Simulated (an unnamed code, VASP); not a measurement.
## NaF: VASP beside the unnamed code

```xyz
2
Lattice="0.0000 2.4198 2.4198 2.4198 0.0000 2.4198 2.4198 2.4198 0.0000" Properties=species:S:1:pos:R:3 pbc="T T T"
Na    0.0000    0.0000    0.0000
F     2.4198    2.4198    2.4198
```

Alike in both runs: task single point; functional PBEsol; k mesh 8 × 8 × 8; occupations gaussian, width 0.02 eV; no spin polarisation.

|  | VASP | unnamed code |
| --- | --- | --- |
| version | VASP 6.6.1 | unnamed code |
| potentials or method | VASP PAW PBE potentials, release 64 (Na_pv, F) | scalar-relativistic, plane waves, PAW |
| plane-wave cutoff (eV) | 520 | 420 |
| valence electrons in the cell | 14 | 16 |

|  | VASP | unnamed code | unnamed code less VASP |
| --- | --- | --- | --- |
| gap on the k mesh at the Fermi level (eV) | 5.54 | 5.56 | +0.017 |
| least direct gap on the mesh (eV) | 5.54 | 5.56 | +0.017 |
| pressure (GPa) | -4.9 | -4.8 | +0.12 |

VASP's potentials were made for PBE, not for PBEsol. VASP's potentials hold 14 valence electrons a cell and the unnamed code's 16, so a difference there can come from the potentials and not from the codes.

Run times:

- unnamed code: 2.3 s of wall time on 1 thread (processor not recorded), started by `dft run input.yaml --threads 1 --pin off --max-ram 1331MiB --backend cpu --events-out ev --progress --plain --runs-dir out`.

Each run was timed once on a shared host, so it is rough. A run may also have computed things that aren't shown. The unnamed code was a development build. These times show the scale of the cost.
